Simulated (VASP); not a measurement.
# Ti3H (Pm-3m) in VASP: notebook

The runs below take Ti3H through single point, relaxation of cell and atoms, with PBE.

Everything below comes from runs of VASP 6.6.1. Logs are shortened: lines on timing, memory, paths and dates and some standing lists are left out, and cuts for length are marked.

## 1. The cell of the first run

It takes space group Pm-3m (No. 221, cubic). The conventional cell has a = 3.975 Å, b = 3.975 Å, c = 3.975 Å, α = 90.00°, β = 90.00°, γ = 90.00°. Ti (site symmetry 4/mmm) has 2 H at 1.99 Å within 2.6 Å. H (site symmetry m-3m) has 6 Ti at 1.99 Å within 2.6 Å.

The cell was generated, and may not be a known phase.

## 2. Single point, PBE

The input, INCAR:

```
SYSTEM = Ti3H
PREC     = Accurate       ! precision mode
ENCUT    = 520            ! plane-wave cutoff, eV
EDIFF    = 1E-6           ! SCF threshold, eV
ISMEAR   = 0              ! smearing method
SIGMA    = 0.1            ! smearing width, eV
LREAL    = .False.        ! projectors in reciprocal space
LASPH    = .True.         ! aspherical terms in the spheres
NELM     = 60             ! most SCF steps
ALGO     = Normal         ! electronic algorithm
ISIF     = 2              ! what is computed and relaxed
LWAVE    = .False.        ! write WAVECAR
LCHARG   = .True.         ! write CHGCAR
GGA      = PE             ! functional
LELF     = .True.         ! ELF
LVHAR    = .True.       
NBANDS   = 26             ! bands
```

The input, KPOINTS:

```
Automatic mesh
0
Gamma
  4 4 4
  0 0 0
```

The input, POSCAR:

```
Ti3H
1.0
    3.9752377532      0.0000000000      0.0000000000
    0.0000000000      3.9752377532      0.0000000000
    0.0000000000      0.0000000000      3.9752377532
Ti H
3 1
Direct
    0.0000000000      0.5000000000      0.5000000000
    0.5000000000      0.0000000000      0.5000000000
    0.5000000000      0.5000000000      0.0000000000
    0.5000000000      0.5000000000      0.5000000000
```

Potentials or basis: VASP PAW PBE potentials, release 64 (Ti_sv, H).

Run with:

```sh
$ cat potpaw_PBE.64/Ti_sv/POTCAR potpaw_PBE.64/H/POTCAR > POTCAR
$ mpirun -np 1 vasp_std > vasp.out
```

OUTCAR:

```text
SYSTEM = Ti3H
   PREC = Accurate
   ENCUT = 520
   EDIFF = 1E-6
   ISMEAR = 0
   LREAL = .False.
   LASPH = .True.
   NELM = 60
   ISIF = 2
   GGA = PE

 ion  position               nearest neighbor table
   1  0.000  0.500  0.500-   2 2.81   3 2.81   3 2.81   2 2.81   2 2.81   3 2.81   3 2.81   2 2.81

   2  0.500  0.000  0.500-   1 2.81   3 2.81   3 2.81   1 2.81   3 2.81   3 2.81   1 2.81   1 2.81

   3  0.500  0.500  0.000-   1 2.81   2 2.81   1 2.81   2 2.81   2 2.81   2 2.81   1 2.81   1 2.81

   4  0.500  0.500  0.500-

  LATTYP: Found a simple cubic cell.
 ALAT       =     3.9752377532

  Lattice vectors:

 A1 = (   3.9752377532,   0.0000000000,   0.0000000000)
 A2 = (   0.0000000000,   3.9752377532,   0.0000000000)
 A3 = (   0.0000000000,   0.0000000000,   3.9752377532)

Analysis of symmetry for initial positions (statically):
=====================================================================
 Subroutine PRICEL returns:
 Original cell was already a primitive cell.

 Routine SETGRP: Setting up the symmetry group for a
 simple cubic supercell.

 Subroutine GETGRP returns: Found 48 space group operations
 (whereof 48 operations were pure point group operations)
 out of a pool of 48 trial point group operations.

The static configuration has the point symmetry O_h .

Analysis of symmetry for dynamics (positions and initial velocities):
=====================================================================
 Subroutine PRICEL returns:
 Original cell was already a primitive cell.

 Routine SETGRP: Setting up the symmetry group for a
 simple cubic supercell.

 Subroutine GETGRP returns: Found 48 space group operations
 (whereof 48 operations were pure point group operations)
 out of a pool of 48 trial point group operations.

The dynamic configuration has the point symmetry O_h .

 Subroutine INISYM returns: Found 48 space group operations
 (whereof 48 operations are pure point group operations),
 and found     1 'primitive' translations

----------------------------------------------------------------------------------------

                                     Primitive cell

  volume of cell :      62.8188

  direct lattice vectors                    reciprocal lattice vectors
     3.975237753  0.000000000  0.000000000     0.251557281  0.000000000  0.000000000
[... 74 lines left out ...]
   NELM   =     60;   NELMIN=  2; NELMDL= -5     # of ELM steps
   EDIFF  = 0.1E-05   stopping-criterion for ELM
   LREAL  =      F    real-space projection
   EDIFFG = 0.1E-04   stopping-criterion for IOM
   NSW    =      0    number of steps for IOM
   IBRION =     -1    ionic relax: 0-MD 1-quasi-New 2-CG
   NFREE  =      0    steps in history (QN), initial steepest desc. (CG)
   ISIF   =      2    stress and relaxation
   ISYM   =      2    0-nonsym 1-usesym 2-fastsym
   POTIM  = 0.5000    time-step for ionic-motion
   TEBEG  =    0.0;   TEEND  =   0.0 temperature during run
   PSTRESS=    0.0 pullay stress
   NELECT =      37.0000    total number of electrons
   NUPDOWN=      -1.0000    fix difference up-down
   EMIN   =  10.00;   EMAX   =-10.00  energy-range for DOS
   EFERMI =   0.00;   METHOD = LEGACY
   ISMEAR =     0;   SIGMA  =   0.10  broadening in eV -4-tet -1-fermi 0-gaus
   EFERMI_NEDOS =   21; number of points for ismear=-14 and -15
   IALGO  =     38    algorithm
   IMIX   =      4    mixing-type and parameters
     AMIX     =   0.40;   BMIX     =  1.00
     AMIX_MAG =   1.60;   BMIX_MAG =  1.00
  volume/ion in A,a.u.               =      15.70       105.98
  Fermi-wavevector in a.u.,A,eV,Ry     =   1.372289  2.593250 25.622186  1.883178
  Thomas-Fermi vector in A             =   2.497910
   LORBIT       =      0    0 simple, 1 ext, 2 COOP (PROOUT), +10 PAW based schemes
   GGA     = PE    functional components
   LHFCALC =     F    Hartree Fock is set to
   AEXX    =    0.0000 exact exchange contribution
   IVDW    =     0    specifies the selected vdW correction
   LEPSILON=     F    determine dielectric tensor
   LRPA    =     F    only Hartree local field effects (RPA)
 non-spin polarized calculation
 Gauss-broadening in eV      SIGMA  =   0.10
  energy-cutoff  :      520.00
  volume of cell :       62.82
 maximum number of plane-waves:      1743
 NGX is ok and might be reduce to    30

 number of electron      36.9999992 magnetization

 Free energy of the ion-electron system (eV)
  ---------------------------------------------------
  ext. energy  EPLUGINS =         0.00000000
  ---------------------------------------------------
  free energy    TOTEN  =       -25.27882829 eV

  energy without entropy =      -25.26543784  energy(sigma->0) =      -25.27213307

 E-fermi :   6.5214     XC(G=0): -10.6369

 val. band max:        6.4988932232   @ k =   0.5000   0.5000   0.0000
 cond. band min:       6.5786210009   @ k =   0.5000   0.5000   0.0000
 fundamental gap:      0.0797277777
 Fermi energy:         6.5214374906

 k-point     1 :       0.0000    0.0000    0.0000
  band No.  band energies     occupation
      1     -50.1962      2.00000
      2     -50.0119      2.00000
      3     -50.0119      2.00000
      4     -26.6862      2.00000
      5     -26.6862      2.00000
      6     -26.6862      2.00000
[... 279 lines left out ...]
     25       8.4713      0.00000
     26       8.4713      0.00000

------------------------ aborting loop because EDIFF is reached ----------------------------------------

  FORCE on cell =-STRESS in cart. coord.  units (eV):
  Direction    XX          YY          ZZ          XY          YZ          ZX
  --------------------------------------------------------------------------------------
  -------------------------------------------------------------------------------------
  Total       -0.1089548     -0.1089548     -0.1089548     -0.0000000      0.0000000      0.0000000
  in kB       -2.7788672     -2.7788672     -2.7788672     -0.0000000      0.0000000      0.0000000
  external PRESSURE =      -2.7788672 kB  Pullay stress =       0.0000000 kB

 VOLUME and BASIS-vectors are now :
 -----------------------------------------------------------------------------
  energy-cutoff  :      520.00
  volume of cell :       62.82
      direct lattice vectors                 reciprocal lattice vectors
     3.975237753  0.000000000  0.000000000     0.251557281  0.000000000  0.000000000
     0.000000000  3.975237753  0.000000000     0.000000000  0.251557281  0.000000000
     0.000000000  0.000000000  3.975237753     0.000000000  0.000000000  0.251557281

 POSITION                                       TOTAL-FORCE (eV/Angst)
 -----------------------------------------------------------------------------------
      0.00000      1.98762      1.98762         0.000000      0.000000      0.000000
      1.98762      0.00000      1.98762         0.000000      0.000000      0.000000
      1.98762      1.98762      0.00000         0.000000      0.000000      0.000000
      1.98762      1.98762      1.98762         0.000000      0.000000      0.000000
 -----------------------------------------------------------------------------------
    total drift:                                0.000000      0.000000     -0.000000

  FREE ENERGIE OF THE ION-ELECTRON SYSTEM (eV)
  ---------------------------------------------------
  free  energy   TOTEN  =       -25.2788282918 eV

  energy  without entropy=      -25.2654378445  energy(sigma->0) =      -25.27213307
```

OSZICAR:

```text
N       E                     dE             d eps       ncg     rms          rms(c)
DAV:   1     0.460283919510E+03    0.46028E+03   -0.19586E+04   520   0.170E+03
DAV:   2     0.299217233377E+02   -0.43036E+03   -0.42330E+03   522   0.516E+02
DAV:   3    -0.209040935156E+02   -0.50826E+02   -0.49441E+02   918   0.151E+02
DAV:   4    -0.280807681939E+02   -0.71767E+01   -0.71235E+01   824   0.483E+01
DAV:   5    -0.283429333356E+02   -0.26217E+00   -0.26202E+00   766   0.851E+00    0.148E+01
DAV:   6    -0.252636809039E+02    0.30793E+01   -0.11650E+01   686   0.291E+01    0.418E+00
DAV:   7    -0.252409005280E+02    0.22780E-01   -0.12631E+00   800   0.636E+00    0.232E+00
DAV:   8    -0.252797772176E+02   -0.38877E-01   -0.22781E-01   706   0.427E+00    0.610E-01
DAV:   9    -0.252791215776E+02    0.65564E-03   -0.62384E-02   680   0.208E+00    0.311E-01
DAV:  10    -0.252788350541E+02    0.28652E-03   -0.79505E-03   748   0.674E-01    0.979E-02
DAV:  11    -0.252788641471E+02   -0.29093E-04   -0.26829E-04   752   0.122E-01    0.525E-02
DAV:  12    -0.252788274037E+02    0.36743E-04   -0.10422E-04   630   0.846E-02    0.159E-02
DAV:  13    -0.252788282918E+02   -0.88812E-06   -0.67131E-06   710   0.188E-02
   1 F= -.25278828E+02 E0= -.25272133E+02  d E =-.133904E-01
```

stdout:

```text
POSCAR found type information on POSCAR TiH
 POSCAR found :  2 types and       4 ions
 scaLAPACK will be used
 LDA part: xc-table for (Slater+PW92), standard interpolation
 POSCAR, INCAR and KPOINTS ok, starting setup
 FFT: planning ... GRIDC
 FFT: planning ... GRID_SOFT
 FFT: planning ... GRID
 WAVECAR not read
 entering main loop
```

It took 30 s on 1 thread of Intel Xeon 8481C, shared host; peak memory 0.16 GiB.

What came out:

* Free energy: -25.2788 eV
* Pressure: -0.3 GPa
* Band gap on the k mesh: zero (an odd number of electrons rules out a gap without spin polarisation)

Caveat: the k points lie up to 0.40 Å⁻¹ apart, too coarse for converged energies and pressures of a metal.

## 3. Relaxation of cell and atoms, PBE

This run uses another cell than the first one, of 14.73 Å³/atom.

The input, INCAR:

```
PREC = Accurate
ENCUT = 600
EDIFF = 1E-6
ISMEAR = 0
SIGMA = 0.1
LREAL = F
LASPH = T
NELM = 100
ALGO = Normal
ISIF = 3
LWAVE = F
LCHARG = F
GGA = PE
IBRION = 2
NSW = 90
EDIFFG = -0.04
```

The input, KPOINTS:

```
Automatic mesh
0
Gamma
  4 4 4
```

The input, POSCAR:

```
Ti3H
1.0
    3.8907987800      0.0000000000      0.0000000000
    0.0000000000      3.8907987800      0.0000000000
    0.0000000000      0.0000000000      3.8907987800
Ti H
3 1
Direct
    0.0000000000      0.5000000000      0.5000000000
    0.5000000000      0.0000000000      0.5000000000
    0.5000000000      0.5000000000      0.0000000000
    0.5000000000      0.5000000000      0.5000000000
```

Potentials or basis: VASP PAW PBE potentials, release 64 (Ti_sv, H).

Run with:

```sh
$ cat potpaw_PBE.64/Ti_sv/POTCAR potpaw_PBE.64/H/POTCAR > POTCAR
$ mpirun -np 1 vasp_std > vasp.out
```

Run time: 26 s. Hardware: 1 thread of Intel Xeon 8481C, shared host; peak memory 0.18 GiB.

The run converged. Its results:

- Free energy: -25.2773 eV
- Relaxed volume: 15.66 Å³/atom
- Relaxed cell: a = 3.971 Å, b = 3.971 Å, c = 3.971 Å, α = 90.00°, β = 90.00°, γ = 90.00°
- Space group after relaxing (to 0.1 Å): Pm-3m (No. 221)
- Energy gained by relaxing: 16.4 meV/atom
- Ionic steps: 3
- Pressure after relaxing: 0.0 GPa
- Band gap on the k mesh: zero (an odd number of electrons rules out a gap without spin polarisation)

Step by step:
```tsv
step	energy change (eV)	largest force (eV/Å)	pressure (GPa)	volume (Å³)
1	0.0000	0.0000	5.87	58.90
2	-0.0616	0.0000	-1.33	63.62
3	-0.0656	0.0000	0.00	62.63
```

Final structure:
```xyz
4
Lattice="3.9712 0.0000 0.0000 0.0000 3.9712 0.0000 0.0000 0.0000 3.9712" Properties=species:S:1:pos:R:3 pbc="T T T"
Ti    0.0000    1.9856    1.9856
Ti    1.9856    0.0000    1.9856
Ti    1.9856    1.9856    0.0000
H     1.9856    1.9856    1.9856
```

Levels at points of the mesh, in eV from the Fermi level:
```csv
k point,band 15,band 16,band 17,band 18,band 19,band 20,band 21,band 22
"(0.00, 0.00, 0.00)",-1.23,-1.23,-1.23,-1.16,-1.16,2.17,2.17,2.17
"(0.50, 0.00, 0.00)",-1.98,-0.88,-0.19,-0.19,0.21,0.36,0.36,1.07
"(0.50, 0.50, 0.00)",-1.81,-1.09,-0.64,-0.02,-0.02,0.06,0.72,0.72
"(0.50, 0.50, 0.50)",-2.23,-2.23,-2.02,0.69,0.69,0.69,1.85,1.85
```

Caveat: the k points lie up to 0.40 Å⁻¹ apart in the final cell, too coarse for converged energies and pressures of a metal.

The gap in the log of VASP goes by the Fermi energy; the results here count the filled bands.